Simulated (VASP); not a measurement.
# MgS (P6_3mc) in VASP: vibrations by perturbation theory with LDA

Aim: the vibrations by perturbation theory of MgS with LDA.

Program: VASP 6.6.1. These are calculated values, not measurements. Logs are shortened: lines on timing, memory, paths and dates and some standing lists are left out, and cuts for length are marked.

**1. The cell of the first run**

The structure is hexagonal, space group P6_3mc (No. 186). The conventional cell has a = 4.035 Å, b = 4.035 Å, c = 6.432 Å, α = 90.00°, β = 90.00°, γ = 120.00°. Mg (site symmetry 3m) has 4 S at 2.45 to 2.47 Å within 3.2 Å. S (site symmetry 3m) has 4 Mg at 2.45 to 2.47 Å within 3.2 Å.

**2. Vibrations by perturbation theory, LDA**

File INCAR:

```
SYSTEM = MgS
ALGO     = Normal         ! electronic algorithm
EDIFF    = 1E-8           ! SCF threshold, eV
ENCUT    = 600            ! plane-wave cutoff, eV
GGA_COMPAT= .FALSE.      
IBRION   = 8              ! ionic algorithm
ISIF     = 2              ! what is computed and relaxed
ISMEAR   = 0              ! smearing method
LASPH    = .TRUE.         ! aspherical terms in the spheres
LCHARG   = .FALSE.        ! write CHGCAR
LREAL    = .FALSE.        ! projectors in reciprocal space
LWAVE    = .FALSE.        ! write WAVECAR
NBANDS   = 16             ! bands
NELM     = 120            ! most SCF steps
NSW      = 1              ! ionic steps
PREC     = Accurate       ! precision mode
SIGMA    = 0.01           ! smearing width, eV
```

File KPOINTS:

```
k-points
0
G
  4 4 3
  0 0 0
```

File POSCAR:

```
MgS
1.0
    4.0346220000      0.0000000000      0.0000000000
   -2.0173110000      3.4940850000      0.0000000000
    0.0000000000      0.0000000000      6.4322940000
Mg S
2 2
Direct
    0.6666666667      0.3333333333      0.4957550000
    0.3333333333      0.6666666667      0.9957550000
    0.3333333333      0.6666666667      0.3792440000
    0.6666666667      0.3333333333      0.8792440000
```

Potentials or basis: VASP PAW LDA potentials, release 64 (Mg, S).

Command:

```console
cat potpaw_LDA.64/Mg/POTCAR potpaw_LDA.64/S/POTCAR > POTCAR
mpirun -np 1 vasp_std > vasp.out
```

OUTCAR:

```text
SYSTEM = MgS
   EDIFF = 1E-8
   ENCUT = 600
   IBRION = 8
   ISIF = 2
   ISMEAR = 0
   LASPH = .TRUE.
   LREAL = .FALSE.
   NELM = 120
   NSW = 1
   PREC = Accurate

 ion  position               nearest neighbor table
   1  0.667  0.333  0.496-   3 2.45   3 2.45   3 2.45   4 2.47
   2  0.333  0.667  0.996-   4 2.45   4 2.45   4 2.45   3 2.47
   3  0.333  0.667  0.379-   1 2.45   1 2.45   1 2.45   2 2.47
   4  0.667  0.333  0.879-   2 2.45   2 2.45   2 2.45   1 2.47

  LATTYP: Found a hexagonal cell.
 ALAT       =     4.0346220000
 C/A-ratio  =     1.5942742591

  Lattice vectors:

 A1 = (   4.0346220000,   0.0000000000,   0.0000000000)
 A2 = (  -2.0173110000,   3.4940850000,   0.0000000000)
 A3 = (   0.0000000000,   0.0000000000,   6.4322940000)

Analysis of symmetry for initial positions (statically):
=====================================================================
 Subroutine PRICEL returns:
 Original cell was already a primitive cell.

 Routine SETGRP: Setting up the symmetry group for a
 hexagonal supercell.

 Subroutine GETGRP returns: Found 12 space group operations
 (whereof  6 operations were pure point group operations)
 out of a pool of 24 trial point group operations.

The static configuration has the point symmetry C_3v.
 The point group associated with its full space group is C_6v.

Analysis of symmetry for dynamics (positions and initial velocities):
=====================================================================
 Subroutine PRICEL returns:
 Original cell was already a primitive cell.

 Routine SETGRP: Setting up the symmetry group for a
 hexagonal supercell.

 Subroutine GETGRP returns: Found 12 space group operations
 (whereof  6 operations were pure point group operations)
 out of a pool of 24 trial point group operations.
[... 328 lines left out ...]
  free  energy   TOTEN  =       -18.7803102485 eV

  energy  without entropy=      -18.7803102485  energy(sigma->0) =      -18.78031025

[... ionic steps 2 to 9 ...]

--------------------------------------- Ionic step       10  -------------------------------------------

------------------------ aborting loop because EDIFF is reached ----------------------------------------

[... ionic steps 11 to 11 ...]

--------------------------------------- Ionic step       12  -------------------------------------------

 Free energy of the ion-electron system (eV)
  ---------------------------------------------------
  ---------------------------------------------------
  free energy    TOTEN  =        -0.12353163 eV

  energy without entropy =       -0.12353163

------------------------ aborting loop because EDIFF is reached ----------------------------------------

 INTERNAL STRAIN TENSOR  FOR ION    3  DIRECTION 3   (eV/Angst):
 -----------------------------------------------------------------------------
     3.20607  0.00000  0.00000
    -0.00000  3.20607  0.00000
     0.00000  0.00000 -6.75803

 INTERNAL STRAIN TENSOR FOR ION    4 for displacements in x,y,z  (eV/Angst):
          X           Y           Z          XY          YZ          ZX
  --------------------------------------------------------------------------------
  x    -0.00000     0.00000     0.00000     5.73134     0.00000     3.22684
  y     5.73134    -5.73134     0.00000    -0.00000     3.16411     0.00000
  z     3.20607     3.20607    -6.75803     0.00000     0.00000     0.00000

 SECOND DERIVATIVES (NOT SYMMETRIZED)
 ------------------------------------
               1X          1Y          1Z          2X          2Y          2Z          3X          3Y          3Z          4X          4Y          4Z
  1X    -5.598442   -0.000000   -0.000000   -0.009160    0.000000    0.000000    5.294414    0.000000    0.000000    0.313188   -0.000000    0.000000
  1Y    -0.000000   -5.598442    0.000000   -0.000000   -0.009160    0.000000    0.000000    5.294413    0.000000    0.000000    0.313188    0.000000
  1Z     0.000000   -0.000000   -6.268562   -0.000000    0.000000    1.625637    0.000000   -0.000000    1.669921   -0.000000    0.000000    2.973004
  2X    -0.009160    0.000000    0.000000   -5.598442    0.000000    0.000000    0.313188    0.000000    0.000000    5.294414    0.000000    0.000000
  2Y     0.000000   -0.009160    0.000000    0.000000   -5.598442    0.000000    0.000000    0.313188    0.000000   -0.000000    5.294413    0.000000
  2Z     0.000000    0.000000    1.625637    0.000000    0.000000   -6.268562    0.000000    0.000000    2.973004    0.000000    0.000000    1.669921
  3X     5.294411    0.000000    0.000000    0.315214   -0.000000   -0.000000   -5.845205   -0.000000   -0.000000    0.235580   -0.000000   -0.000000
  3Y    -0.000000    5.294411    0.000000    0.000000    0.315214    0.000000    0.000000   -5.845204    0.000000   -0.000000    0.235580    0.000000
  3Z     0.000000    0.000000    1.678281    0.000000    0.000000    2.963753    0.000000   -0.000000   -6.758043    0.000000    0.000000    2.116009
  4X     0.315214    0.000000    0.000000    5.294411   -0.000000   -0.000000    0.235580   -0.000000    0.000000   -5.845205    0.000000    0.000000
  4Y    -0.000000    0.315214    0.000000   -0.000000    5.294411    0.000000    0.000000    0.235580    0.000000    0.000000   -5.845204    0.000000
  4Z     0.000000   -0.000000    2.963753    0.000000   -0.000000    1.678281    0.000000    0.000000    2.116009   -0.000000    0.000000   -6.758043

 Eigenvectors and eigenvalues of the dynamical matrix
 ----------------------------------------------------

   1 f  =    9.957051 THz    62.562000 2PiTHz  332.131487 cm-1    41.179038 meV
             X         Y         Z           dx          dy          dz
      2.017311  1.164695  3.188842     0.533268    0.000000   -0.000000
     -0.000000  2.329390  6.404989     0.533268    0.000000    0.000000
     -0.000000  2.329390  2.439409    -0.464354   -0.000000    0.000000
      2.017311  1.164695  5.655556    -0.464354   -0.000000    0.000000
[... 71 lines left out ...]
  12 f/i=    0.000889 THz     0.005588 2PiTHz    0.029664 cm-1     0.003678 meV
             X         Y         Z           dx          dy          dz
      2.017311  1.164695  3.188842    -0.457176   -0.081335    0.000000
     -0.000000  2.329390  6.404989    -0.457176   -0.081335    0.000000
     -0.000000  2.329390  2.439409    -0.525024   -0.093406    0.000000
      2.017311  1.164695  5.655556    -0.525024   -0.093406    0.000000

--------------------------------------------------------------------------------------------------------

 ELASTIC MODULI CONTR FROM IONIC RELAXATION (kBar)
 Direction    XX          YY          ZZ          XY          YZ          ZX
 --------------------------------------------------------------------------------
 XX        -269.2467    112.5860    165.0713      0.0000      0.0000     -0.0000
 YY         112.5860   -269.2467    165.0713     -0.0000     -0.0000      0.0000
 ZZ         165.0713    165.0713   -347.8668     -0.0000     -0.0000     -0.0000
 XY           0.0000     -0.0000     -0.0000   -190.9164     -0.0000     -0.0000
 YZ           0.0000     -0.0000     -0.0000     -0.0000    -61.9427      0.0000
 ZX          -0.0000      0.0000     -0.0000     -0.0000      0.0000    -64.6006
 --------------------------------------------------------------------------------
```

stdout:

```text
POSCAR found type information on POSCAR MgS
 POSCAR found :  2 types and       4 ions
 scaLAPACK will be used
 LDA part: xc-table for (Slater(with rela. corr.)+CA(PZ))
 , standard interpolation
 POSCAR, INCAR and KPOINTS ok, starting setup
 FFT: planning ... GRIDC
 FFT: planning ... GRID_SOFT
 FFT: planning ... GRID
 WAVECAR not read
 entering main loop
 Linear response reoptimize wavefunctions to high precision
 Linear response DOF=           4
 Linear response progress:
 first order change of Fermi-energy  -0.13306E-05
 force on displaced ion       1 direction 1 :  -5.598   0.000  -0.000
 Linear response progress:
 first order change of Fermi-energy   0.36494E+00
 force on displaced ion       1 direction 3 :   0.000  -0.000  -6.269
 Linear response progress:
 first order change of Fermi-energy  -0.26047E-04
 force on displaced ion       3 direction 1 :  -5.845  -0.000  -0.000
 Linear response progress:
 first order change of Fermi-energy  -0.36501E+00
 force on displaced ion       3 direction 3 :   0.000  -0.000  -6.758
 Linear response finished
```

Wall time 3.4 min (1 thread of Intel Xeon (Emerald Rapids), shared host); peak memory 0.31 GiB.

What came out:

```yaml
Highest_phonon_frequency_at_Γ_LO-TO_splitting_left_out: 332 cm⁻¹
```

Phonon frequencies in cm⁻¹ (negative: imaginary):
| q point | frequencies |
| --- | --- |
| (0.000, 0.000, 0.000) | 0 0 0 91 91 260 302 310 325 325 332 332 |

Caveat: the k points lie up to 0.45 Å⁻¹ apart; the cell stands under pressure or tension, which shifts response properties.
